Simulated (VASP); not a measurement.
The system is Co2Si.

```
CELL_PARAMETERS angstrom
3.93472 0.00000 0.00000
-1.96736 3.40756 0.00000
0.00000 0.00000 4.92716
ATOMIC_POSITIONS crystal
Co 0.66667 0.33333 0.25000
Co 0.00000 0.00000 0.50000
Co 0.00000 0.00000 0.00000
Co 0.33333 0.66667 0.75000
Si 0.33333 0.66667 0.25000
Si 0.66667 0.33333 0.75000
```

| Property | Result |
| --- | --- |
| Program | VASP 6.6.1 |
| Task | relaxation of cell and atoms |
| Functional | PBE |
| Potentials or basis | VASP PAW PBE potentials, release 64 (Co, Si) |
| Cutoff | 600 eV |
| k mesh | 12 × 12 × 8 |
| Occupations | gaussian, width 0.1 eV |
| Spin | no spin polarisation |

At the start: pressure -6.9 GPa; volume 11.01 Å³/atom.

**Question.** How do energy, volume and symmetry change on relaxing?

**Answer.** Over 6 steps the energy falls by 8.0 meV/atom and the volume is 10.67 Å³/atom (-3.1 %); space group P6_3/mmc (No. 194, to 0.1 Å) before and after.

The path:
| step | energy change (eV) | largest force (eV/Å) | pressure (GPa) | volume (Å³) |
| --- | --- | --- | --- | --- |
| 1 | 0.0000 | 0.0000 | -6.94 | 66.06 |
| 2 | 0.0239 | 0.0000 | 9.87 | 61.60 |
| 3 | -0.0478 | 0.0000 | -0.11 | 64.00 |
| 4 | -0.0478 | 0.0000 | 0.16 | 63.95 |
| 5 | -0.0478 | 0.0000 | -0.16 | 64.04 |
| 6 | -0.0478 | 0.0000 | -0.02 | 64.00 |

Final structure:
```yaml
crystal:
  lattice:
    - [3.88799, 0.00000, 0.00000]
    - [-1.94400, 3.36710, 0.00000]
    - [0.00000, 0.00000, 4.88896]
  atoms:
    - { symbol: Co, position: [0.66667, 0.33333, 0.25000] }
    - { symbol: Co, position: [0.00000, 0.00000, 0.50000] }
    - { symbol: Co, position: [0.00000, 0.00000, 0.00000] }
    - { symbol: Co, position: [0.33333, 0.66667, 0.75000] }
    - { symbol: Si, position: [0.33333, 0.66667, 0.25000] }
    - { symbol: Si, position: [0.66667, 0.33333, 0.75000] }
```

Time and hardware: the PBE cell relaxation behind this (6 atoms in its input) needed 8.4 min of wall time on one MPI rank of Intel Xeon 6975P-C (Granite Rapids). Command: `mpirun -np 1 vasp_std > vasp.out`. The host was shared with other jobs.
